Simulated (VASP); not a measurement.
# SiC in VASP: notebook

SiC is run at these levels: PBE; tasks: single point.

Everything below comes from runs of VASP 6.6.1. Logs are shortened: lines on timing, memory, paths and dates and some standing lists are left out, and cuts for length are marked.

## Step 1: The cell of the first run

The cell holds a repeated cell, 12 atoms: a = 3.097 Å, b = 3.097 Å, c = 15.171 Å, α = 90.00°, β = 90.00°, γ = 120.00°.

## Step 2: Single point, PBE

File INCAR:

```
SYSTEM = SiC
PREC = Accurate
ENCUT = 520
EDIFF = 1E-6
ISMEAR = 0
SIGMA = 0.03
LREAL = .FALSE.
LASPH = .TRUE.
NELM = 120
ALGO = Normal
ISIF = 2
LWAVE = .FALSE.
LCHARG = .FALSE.
GGA = PE
NBANDS = 36
GGA_COMPAT = .FALSE.
```

File KPOINTS:

```
Automatic mesh
0
G
  12 12 2
  0 0 0
```

File POSCAR:

```
SiC
1.0
    3.0968546179      0.0000000000      0.0000000000
   -1.5484273090      2.6819547710      0.0000000000
    0.0000000000      0.0000000000     15.1714251637
Si C
6 6
Direct
    0.0000000000      0.0000000000      0.0000000607
    0.3333333333      0.6666666667      0.1666667273
    0.6666666667      0.3333333333      0.3333333940
    0.0000000000      0.0000000000      0.5000000607
    0.3333333333      0.6666666667      0.6666667274
    0.6666666667      0.3333333333      0.8333333940
    0.0000000000      0.0000000000      0.1250000744
    0.3333333333      0.6666666667      0.2916667411
    0.6666666667      0.3333333333      0.4583334078
    0.0000000000      0.0000000000      0.6250000744
    0.3333333333      0.6666666667      0.7916667411
    0.6666666667      0.3333333333      0.9583334078
```

Potentials or basis: VASP PAW PBE potentials, release 64 (Si, C).

Command:

```console
> cat potpaw_PBE.64/Si/POTCAR potpaw_PBE.64/C/POTCAR > POTCAR
> mpirun -np 1 vasp_std > vasp.out
```

OUTCAR:

```text
SYSTEM = SiC
   PREC = Accurate
   ENCUT = 520
   EDIFF = 1E-6
   ISMEAR = 0
   LREAL = .FALSE.
   LASPH = .TRUE.
   NELM = 120
   ISIF = 2
   GGA = PE

 ion  position               nearest neighbor table
   1  0.000  0.000  0.000-  12 1.90  12 1.90  12 1.90   7 1.90   2 3.10   2 3.10   2 3.10   6 3.10
                             6 3.10   6 3.10
   2  0.333  0.667  0.167-   7 1.90   7 1.90   7 1.90   8 1.90   1 3.10   1 3.10   1 3.10   3 3.10
                             3 3.10   3 3.10
   3  0.667  0.333  0.333-   8 1.90   8 1.90   8 1.90   9 1.90   2 3.10   4 3.10   2 3.10   4 3.10
                             4 3.10   2 3.10
   4  0.000  0.000  0.500-   9 1.90   9 1.90   9 1.90  10 1.90   5 3.10   3 3.10   5 3.10   3 3.10
                             5 3.10   3 3.10
   5  0.333  0.667  0.667-  10 1.90  10 1.90  10 1.90  11 1.90   6 3.10   6 3.10   6 3.10   4 3.10
                             4 3.10   4 3.10
   6  0.667  0.333  0.833-  11 1.90  11 1.90  11 1.90  12 1.90   5 3.10   5 3.10   5 3.10   1 3.10
                             1 3.10   1 3.10
   7  0.000  0.000  0.125-   2 1.90   2 1.90   2 1.90   1 1.90
   8  0.333  0.667  0.292-   3 1.90   3 1.90   3 1.90   2 1.90
   9  0.667  0.333  0.458-   4 1.90   4 1.90   4 1.90   3 1.90
  10  0.000  0.000  0.625-   5 1.90   5 1.90   5 1.90   4 1.90
  11  0.333  0.667  0.792-   6 1.90   6 1.90   6 1.90   5 1.90
  12  0.667  0.333  0.958-   1 1.90   1 1.90   1 1.90   6 1.90

  LATTYP: Found a hexagonal cell.
 ALAT       =     3.0968546179
 C/A-ratio  =     4.8989788142

  Lattice vectors:

 A1 = (   3.0968546179,   0.0000000000,   0.0000000000)
 A2 = (  -1.5484273090,   2.6819547710,   0.0000000000)
 A3 = (   0.0000000000,   0.0000000000,  15.1714251637)

Analysis of symmetry for initial positions (statically):
=====================================================================
 Subroutine PRICEL returns following result:

  LATTYP: Found a face centered cubic cell.
 ALAT       =     4.3796133999

  Lattice vectors:

 A1 = (   1.5484273088,  -0.8939849236,   2.5285708596)
 A2 = (  -0.0000000002,   1.7879698474,   2.5285708596)
 A3 = (  -1.5484273086,  -0.8939849238,   2.5285708626)

   6 primitive cells build up your supercell.

 Routine SETGRP: Setting up the symmetry group for a
 hexagonal supercell.

 Subroutine GETGRP returns: Found  6 space group operations
 (whereof  6 operations were pure point group operations)
 out of a pool of 24 trial point group operations.

The static configuration has the point symmetry C_3v.

Analysis of symmetry for dynamics (positions and initial velocities):
=====================================================================
 Subroutine PRICEL returns following result:

  LATTYP: Found a face centered cubic cell.
 ALAT       =     4.3796133999

  Lattice vectors:

 A1 = (   1.5484273088,  -0.8939849236,   2.5285708596)
 A2 = (  -0.0000000002,   1.7879698474,   2.5285708596)
 A3 = (  -1.5484273086,  -0.8939849238,   2.5285708626)

   6 primitive cells build up your supercell.

 Routine SETGRP: Setting up the symmetry group for a
 hexagonal supercell.

 Subroutine GETGRP returns: Found  6 space group operations
 (whereof  6 operations were pure point group operations)
 out of a pool of 24 trial point group operations.

The dynamic configuration has the point symmetry C_3v.

 Subroutine INISYM returns: Found  6 space group operations
 (whereof  6 operations are pure point group operations),
 and found     6 'primitive' translations

----------------------------------------------------------------------------------------

                                     Primitive cell

  volume of cell :      21.0014

  direct lattice vectors                    reciprocal lattice vectors
     1.548427309 -0.893984924  2.528570860     0.322908281 -0.186431183  0.131826772
    -0.000000000  1.787969847  2.528570860     0.000000000  0.372862366  0.131826772
    -1.548427309 -0.893984924  2.528570863    -0.322908281 -0.186431183  0.131826772

  length of vectors
     3.096854334  3.096854334  3.096854337     0.395480267  0.395480267  0.395480267

  position of ions in fractional coordinates (direct lattice)
     0.000000121  0.000000121  0.000000121
     0.250000149  0.250000149  0.250000149

  ion indices of the primitive-cell ions
   primitive index   ion index
                 1           1
                 2           7

----------------------------------------------------------------------------------------

 KPOINTS: Automatic mesh

Automatic generation of k-mesh.
 Grid dimensions read from file:
 generate k-points for:   12   12    2

 Generating k-lattice:

  Cartesian coordinates                     Fractional coordinates (reciprocal lattice)
     0.026909023  0.015535932  0.000000000     0.083333333 -0.000000000  0.000000000
     0.000000000  0.031071864  0.000000000     0.000000000  0.083333333  0.000000000
     0.000000000  0.000000000  0.032956693     0.000000000  0.000000000  0.500000000

  Length of vectors
     0.031071864  0.031071864  0.032956693

  Shift w.r.t. Gamma in fractional coordinates (k-lattice)
     0.000000000  0.000000000  0.000000000

 Subroutine IBZKPT returns following result:
 ===========================================

 Found     38 irreducible k-points:

 Following reciprocal coordinates:
            Coordinates               Weight
  0.000000  0.000000  0.000000      1.000000
  0.083333  0.000000  0.000000      6.000000
  0.166667  0.000000  0.000000      6.000000
  0.250000  0.000000  0.000000      6.000000
  0.333333  0.000000  0.000000      6.000000
  0.416667  0.000000  0.000000      6.000000
[... 16 lines left out ...]
  0.250000  0.000000  0.500000      6.000000
  0.333333  0.000000  0.500000      6.000000
 [... further k-points ...]
   k-points           NKPTS =     38   k-points in BZ     NKDIM =     38   number of bands    NBANDS=     36
   number of dos      NEDOS =    301   number of ions     NIONS =     12
   total plane-waves  NPLWV =  69120
   dimension x,y,z NGX =    24 NGY =   24 NGZ =  120
   dimension x,y,z NGXF=    48 NGYF=   48 NGZF=  240
   ions per type =               6   6
   NGX,Y,Z   is equivalent  to a cutoff of  12.88, 12.88, 13.15 a.u.
   NGXF,Y,Z  is equivalent  to a cutoff of  25.77, 25.77, 26.30 a.u.
 SYSTEM =  SiC
   PREC   = accura    normal or accurate (medium, high low for compatibility)
   ISTART =      0    job   : 0-new  1-cont  2-samecut
   ICHARG =      2    charge: 1-file 2-atom 10-const
   ISPIN  =      1    spin polarized calculation?
   LNONCOLLINEAR =      F non collinear calculations
   LSORBIT =      F    spin-orbit coupling
   LASPH  =      T    aspherical Exc in radial PAW
   ENCUT  =  520.0 eV  38.22 Ry    6.18 a.u.   5.76  5.76 28.21*2*pi/ulx,y,z
   NELM   =    120;   NELMIN=  2; NELMDL= -5     # of ELM steps
   EDIFF  = 0.1E-05   stopping-criterion for ELM
   LREAL  =      F    real-space projection
   EDIFFG = 0.1E-04   stopping-criterion for IOM
   NSW    =      0    number of steps for IOM
   IBRION =     -1    ionic relax: 0-MD 1-quasi-New 2-CG
   NFREE  =      0    steps in history (QN), initial steepest desc. (CG)
   ISIF   =      2    stress and relaxation
   ISYM   =      2    0-nonsym 1-usesym 2-fastsym
   POTIM  = 0.5000    time-step for ionic-motion
   TEBEG  =    0.0;   TEEND  =   0.0 temperature during run
   PSTRESS=    0.0 pullay stress
   NELECT =      48.0000    total number of electrons
   NUPDOWN=      -1.0000    fix difference up-down
   EMIN   =  10.00;   EMAX   =-10.00  energy-range for DOS
   EFERMI =   0.00;   METHOD = LEGACY
   ISMEAR =     0;   SIGMA  =   0.03  broadening in eV -4-tet -1-fermi 0-gaus
   EFERMI_NEDOS =   21; number of points for ismear=-14 and -15
   IALGO  =     38    algorithm
   IMIX   =      4    mixing-type and parameters
     AMIX     =   0.40;   BMIX     =  1.00
     AMIX_MAG =   1.60;   BMIX_MAG =  1.00
  volume/ion in A,a.u.               =      10.50        70.86
  Fermi-wavevector in a.u.,A,eV,Ry     =   1.186740  2.242614 19.161800  1.408353
  Thomas-Fermi vector in A             =   2.322907
   LORBIT       =      0    0 simple, 1 ext, 2 COOP (PROOUT), +10 PAW based schemes
   GGA     = PE    functional components
   LHFCALC =     F    Hartree Fock is set to
   AEXX    =    0.0000 exact exchange contribution
   IVDW    =     0    specifies the selected vdW correction
   LEPSILON=     F    determine dielectric tensor
   LRPA    =     F    only Hartree local field effects (RPA)
 non-spin polarized calculation
 Gauss-broadening in eV      SIGMA  =   0.03
  energy-cutoff  :      520.00
  volume of cell :      126.01
 maximum number of plane-waves:      3436
 NGX is ok and might be reduce to    24
   NGX = 11   NGY = 11   NGZ = 57

 number of electron      48.0000002 magnetization

 Free energy of the ion-electron system (eV)
  ---------------------------------------------------
  ext. energy  EPLUGINS =         0.00000000
  ---------------------------------------------------
  free energy    TOTEN  =       -90.36589940 eV

  energy without entropy =      -90.36589940  energy(sigma->0) =      -90.36589940

 E-fermi :   8.1394     XC(G=0): -11.2915

 val. band max:        7.9410896392   @ k =   0.0000   0.0000   0.0000
 cond. band min:       9.3118313618   @ k =   0.5000   0.0000   0.0000
 fundamental gap:      1.3707417226
 Fermi energy:         8.1393856471

 k-point     1 :       0.0000    0.0000    0.0000
  band No.  band energies     occupation
      1      -7.3460      2.00000
      2      -6.8133      2.00000
      3      -6.8133      2.00000
      4      -5.3068      2.00000
      5      -5.3068      2.00000
      6      -3.8347      2.00000
[... 28 lines left out ...]
     35      15.1465      0.00000
     36      15.5118      0.00000

 k-point     2 :       0.0833    0.0000    0.0000
  band No.  band energies     occupation
      1      -7.2267      2.00000
      2      -6.6958      2.00000
      3      -6.6954      2.00000
      4      -5.1959      2.00000
      5      -5.1949      2.00000
      6      -3.7350      2.00000
[... 28 lines left out ...]
     35      15.3378      0.00000
     36      15.3604      0.00000

 k-point     3 :       0.1667    0.0000    0.0000
  band No.  band energies     occupation
      1      -6.8716      2.00000
      2      -6.3480      2.00000
      3      -6.3439      2.00000
      4      -4.8712      2.00000
      5      -4.8621      2.00000
      6      -3.4453      2.00000
[... 28 lines left out ...]
     35      15.6248      0.00000
     36      15.7081      0.00000
[... 742 lines left out ...]
 k-point    23 :       0.2500    0.0000    0.5000
  band No.  band energies     occupation
      1      -6.1652      2.00000
      2      -6.1568      2.00000
      3      -5.1691      2.00000
      4      -5.1407      2.00000
      5      -3.4933      2.00000
      6      -3.4507      2.00000
[... 28 lines left out ...]
     35      15.7573      0.00000
     36      15.8202      0.00000

 k-point    24 :       0.3333    0.0000    0.5000
  band No.  band energies     occupation
      1      -5.3976      2.00000
      2      -5.3693      2.00000
      3      -4.4815      2.00000
      4      -4.3811      2.00000
      5      -2.9935      2.00000
      6      -2.8405      2.00000
[... 28 lines left out ...]
     35      15.3987      0.00000
     36      15.6842      0.00000

 [... further k-points ...]

------------------------ aborting loop because EDIFF is reached ----------------------------------------

  FORCE on cell =-STRESS in cart. coord.  units (eV):
  Direction    XX          YY          ZZ          XY          YZ          ZX
  --------------------------------------------------------------------------------------
  -------------------------------------------------------------------------------------
  Total       -0.0272754     -0.0272754     -0.0282863      0.0000000      0.0000000      0.0000000
  in kB       -0.3468038     -0.3468038     -0.3596560      0.0000000      0.0000000      0.0000000
  external PRESSURE =      -0.3510879 kB  Pullay stress =       0.0000000 kB

 VOLUME and BASIS-vectors are now :
 -----------------------------------------------------------------------------
  energy-cutoff  :      520.00
  volume of cell :      126.01
      direct lattice vectors                 reciprocal lattice vectors
     3.096854618  0.000000000  0.000000000     0.322908281  0.186431183  0.000000000
    -1.548427309  2.681954771  0.000000000     0.000000000  0.372862365  0.000000000
     0.000000000  0.000000000 15.171425164     0.000000000  0.000000000  0.065913386

 POSITION                                       TOTAL-FORCE (eV/Angst)
 -----------------------------------------------------------------------------------
      0.00000      0.00000      0.00000        -0.000000     -0.000000     -0.000002
     -0.00000      1.78797      2.52857         0.000000     -0.000000     -0.000002
      1.54843      0.89398      5.05714         0.000000     -0.000000     -0.000002
      0.00000      0.00000      7.58571         0.000000      0.000000     -0.000002
     -0.00000      1.78797     10.11428         0.000000     -0.000000     -0.000002
      1.54843      0.89398     12.64286         0.000000      0.000000     -0.000002
      0.00000      0.00000      1.89643        -0.000000     -0.000000      0.000002
     -0.00000      1.78797      4.42500         0.000000      0.000000      0.000002
      1.54843      0.89398      6.95357        -0.000000     -0.000000      0.000002
      0.00000      0.00000      9.48214        -0.000000     -0.000000      0.000002
     -0.00000      1.78797     12.01071        -0.000000      0.000000      0.000002
      1.54843      0.89398     14.53928         0.000000      0.000000      0.000002
 -----------------------------------------------------------------------------------
    total drift:                               -0.000000      0.000000     -0.000020

  FREE ENERGIE OF THE ION-ELECTRON SYSTEM (eV)
  ---------------------------------------------------
  free  energy   TOTEN  =       -90.3658994015 eV

  energy  without entropy=      -90.3658994015  energy(sigma->0) =      -90.36589940
```

Run time: 3.6 min. Hardware: 1 thread of Intel Xeon 8481C, shared host; peak memory 0.31 GiB.

Results:

* Free energy: -90.3659 eV
* Pressure: 0.0 GPa
* Band gap on the k mesh: 1.37 eV

(Part 1 of 2 ends here.)
